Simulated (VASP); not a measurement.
# PaSi3 (Pm-3m) in VASP: notebook, part 2 of 2

VASP 6.6.1. The steps go on from the part before.

## (3) Single point, LDA, collinear spin

This run uses another cell than the first one, of 16.70 Å³/atom.

The input, INCAR:

```
PREC     = Accurate       # precision mode
ENCUT    = 520            # plane-wave cutoff, eV
EDIFF    = 1E-7           # SCF threshold, eV
ISMEAR   = 0              # smearing method
SIGMA    = 0.05           # smearing width, eV
LREAL    = False          # projectors in reciprocal space
LASPH    = True           # aspherical terms in the spheres
NELM     = 150            # most SCF steps
ALGO     = Normal         # electronic algorithm
ISIF     = 2              # what is computed and relaxed
LWAVE    = False          # write WAVECAR
LCHARG   = False          # write CHGCAR
ISPIN    = 2              # spin polarisation
MAGMOM   = 0.05 0 0 0     # initial moments
LORBIT   = 11             # projections on sites
LMAXMIX  = 6              # l up to which the mixer works
NBANDS   = 24             # bands
```

The input, KPOINTS:

```
Automatic mesh
0
Gamma
  8 8 8
```

The input, POSCAR:

```
PaSi3
1.0
    4.0574131234      0.0000000000      0.0000000000
    0.0000000000      4.0574131234      0.0000000000
    0.0000000000      0.0000000000      4.0574131234
Pa Si
1 3
Direct
    0.0000000000      0.0000000000      0.0000000000
    0.0000000000      0.5000000000      0.5000000000
    0.5000000000      0.5000000000      0.0000000000
    0.5000000000      0.0000000000      0.5000000000
```

Potentials or basis: VASP PAW LDA potentials, release 64 (Pa, Si).

On the command line:

```console
> cat potpaw_LDA.64/Pa/POTCAR potpaw_LDA.64/Si/POTCAR > POTCAR
> mpirun -np 1 vasp_std > vasp.out
```

It took 68 s on 1 thread of Intel Xeon 6975P-C (Granite Rapids), shared host; peak memory 0.23 GiB.

It converged, with:

* Free energy: -30.3553 eV
* Pressure: 0.2 GPa
* Net moment: 0.00 μB per cell
* Valence electrons inside the program's atomic spheres: Pa 11.12; Si 1.65

Levels at points of the mesh, in eV from the Fermi level:
Spin up:
| k point | band 10 | band 11 | band 12 | band 13 | band 14 | band 15 | band 16 | band 17 |
| --- | --- | --- | --- | --- | --- | --- | --- | --- |
| (0.00, 0.00, 0.00) | -2.93 | -0.44 | -0.44 | -0.44 | 1.11 | 1.11 | 1.11 | 1.60 |
| (0.50, 0.00, 0.00) | -3.58 | -0.84 | -0.84 | -0.10 | 1.16 | 1.51 | 1.69 | 1.69 |
| (0.50, 0.50, 0.00) | -2.62 | -1.42 | -0.63 | -0.20 | -0.20 | 1.34 | 1.34 | 1.54 |
| (0.50, 0.50, 0.50) | -2.06 | -2.06 | 1.15 | 1.15 | 1.15 | 1.58 | 1.58 | 1.58 |
Spin down:
```
           k point  band 10  band 11  band 12  band 13  band 14  band 15  band 16  band 17
(0.00, 0.00, 0.00)    -2.93    -0.44    -0.44    -0.44     1.11     1.11     1.11     1.60
(0.50, 0.00, 0.00)    -3.58    -0.84    -0.84    -0.10     1.16     1.51     1.69     1.69
(0.50, 0.50, 0.00)    -2.62    -1.42    -0.63    -0.20    -0.20     1.34     1.34     1.54
(0.50, 0.50, 0.50)    -2.06    -2.06     1.15     1.15     1.15     1.58     1.58     1.58
```

Caveat: spin-orbit coupling is left out, which moves the levels of the heavy elements.

## (4) Single point, LDA, collinear spin (17.37 Å³/atom)

This run uses another cell than the first one, of 17.37 Å³/atom.

The input, INCAR:

```
SYSTEM = PaSi3
PREC = Accurate
ENCUT = 520
EDIFF = 1E-7
ISMEAR = 0
SIGMA = 0.05
LREAL = .FALSE.
LASPH = .TRUE.
NELM = 150
ALGO = Normal
ISIF = 2
LWAVE = .FALSE.
LCHARG = .FALSE.
ISPIN = 2
MAGMOM = 0.05 0 0 0
LORBIT = 11
LMAXMIX = 6
GGA = CA
NBANDS = 24
```

The input, KPOINTS:

```
regular mesh
0
G
  8 8 8
  0 0 0
```

The input, POSCAR:

```
PaSi3
1.0
    4.1108062612      0.0000000000      0.0000000000
    0.0000000000      4.1108062612      0.0000000000
    0.0000000000      0.0000000000      4.1108062612
Pa Si
1 3
Direct
    0.0000000000      0.0000000000      0.0000000000
    0.0000000000      0.5000000000      0.5000000000
    0.5000000000      0.5000000000      0.0000000000
    0.5000000000      0.0000000000      0.5000000000
```

Potentials or basis: VASP PAW LDA potentials, release 64 (Pa, Si).

On the command line:

```console
> cat potpaw_LDA.64/Pa/POTCAR potpaw_LDA.64/Si/POTCAR > POTCAR
> mpirun -np 1 vasp_std > vasp.out
```

OUTCAR:

```text
SYSTEM = PaSi3
   PREC = Accurate
   ENCUT = 520
   EDIFF = 1E-7
   ISMEAR = 0
   LREAL = .FALSE.
   LASPH = .TRUE.
   NELM = 150
   ISIF = 2
   ISPIN = 2
   LORBIT = 11
   GGA = CA

 ion  position               nearest neighbor table
   1  0.000  0.000  0.000-   2 2.91   3 2.91   4 2.91   2 2.91   4 2.91   2 2.91   3 2.91   2 2.91
                             3 2.91   4 2.91   4 2.91   3 2.91
   2  0.000  0.500  0.500-   1 2.91   3 2.91   4 2.91   1 2.91   3 2.91   1 2.91   4 2.91   1 2.91
                             3 2.91   4 2.91   3 2.91   4 2.91
   3  0.500  0.500  0.000-   1 2.91   2 2.91   4 2.91   2 2.91   4 2.91   1 2.91   4 2.91   4 2.91
[... 1537 lines left out ...]

 POSITION                                       TOTAL-FORCE (eV/Angst)
 -----------------------------------------------------------------------------------
      0.00000      0.00000      0.00000         0.000000      0.000000      0.000000
      0.00000      2.05540      2.05540         0.000000      0.000000      0.000000
      2.05540      2.05540      0.00000         0.000000      0.000000      0.000000
      2.05540      0.00000      2.05540         0.000000      0.000000      0.000000
 -----------------------------------------------------------------------------------
    total drift:                               -0.000000      0.000000     -0.000000

  FREE ENERGIE OF THE ION-ELECTRON SYSTEM (eV)
  ---------------------------------------------------
  free  energy   TOTEN  =       -30.3166476083 eV

  energy  without entropy=      -30.3150507371  energy(sigma->0) =      -30.31584917

 total charge

# of ion       s       p       d       f       tot
--------------------------------------------------
    1        2.144   5.914   1.397   1.545  11.000
    2        0.816   0.814   0.000   0.000   1.630
    3        0.816   0.814   0.000   0.000   1.630
    4        0.816   0.814   0.000   0.000   1.630
--------------------------------------------------
tot          4.592   8.357   1.397   1.545  15.890

 magnetization (x)

# of ion       s       p       d       f       tot
--------------------------------------------------
    1        0.000   0.000  -0.000  -0.000  -0.000
    2        0.000   0.000   0.000   0.000   0.000
    3        0.000   0.000   0.000   0.000   0.000
    4        0.000   0.000   0.000   0.000   0.000
--------------------------------------------------
tot          0.000   0.000  -0.000  -0.000  -0.000
```

Wall time 57 s (1 thread of Intel Xeon 6975P-C (Granite Rapids), shared host); peak memory 0.22 GiB.

Results:

```
Free energy                                           : -30.3166 eV
Pressure                                              : -4.7 GPa
Net moment                                            : 0.00 μB per cell
Valence electrons inside the program's atomic spheres : Pa 11.00; Si 1.63
```

Caveat: the cell stands under tension; spin-orbit coupling is left out, which moves the levels of the heavy elements.

## (5) Overview

```tsv
cell	gap on the mesh (eV)	pressure (GPa)	moment (μB)
a = 4.289 Å, 4 atoms	none	-15.9	0.00
a = 4.057 Å, 4 atoms	none	0.2	0.00
a = 4.111 Å, 4 atoms	none	-4.7	0.00
```

Alike in all rows: task single point; level LDA; potentials or basis VASP PAW LDA potentials, release 64 (Pa, Si); spin collinear; k mesh 8 × 8 × 8; cutoff (eV) 520; smearing gaussian 0.05 eV.

Caveats: spin-orbit coupling is left out, which moves the levels of the heavy elements; the cell stands under tension (at least some runs).

Total energies depend on the potentials used, so only differences within one code and one set of settings carry meaning.
